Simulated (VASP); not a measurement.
A run of VASP 6.6.1 is set up as follows.

Contents of INCAR:

```
ALGO = Normal
EDIFF = 1E-6
ENCUT = 500
GGA_COMPAT = F
ISIF = 2
ISMEAR = 0
LASPH = T
LCHARG = F
LREAL = F
LWAVE = F
NBANDS = 21
NELM = 120
PREC = Accurate
SIGMA = 0.1
```

Contents of KPOINTS:

```
k-points
0
Gamma
  6 6 6
```

File POSCAR:

```
NbRh
1.0
    2.8420000000      0.0000000000      0.0000000000
    0.0000000000      2.8420000000      0.0000000000
    0.0000000000      0.0000000000      3.8090000000
Nb Rh
1 1
Direct
    0.0000000000      0.0000000000      0.0000000000
    0.5000000000      0.5000000000      0.5000000000
```

Potentials or basis: VASP PAW LDA potentials, release 64 (Nb_sv, Rh_pv).

Run with:

```bash
$ cat potpaw_LDA.64/Nb_sv/POTCAR potpaw_LDA.64/Rh_pv/POTCAR > POTCAR
$ mpirun -np 1 vasp_std > vasp.out
```

(1) What does it give for the pressure?

(2) What does it give for the band gap on the k mesh?

Results:

(1) -5.3 GPa.

(2) zero (bands 14 and 15 overlap by 4.70 eV).

Caveat: the k points lie up to 0.37 Å⁻¹ apart, too coarse for converged energies and pressures of a metal.

Cost: the LDA single point behind this (2 atoms in its input) needed 15 s (wall time) on one MPI rank of Intel Xeon 8481C. The host was shared, so the time is rough.
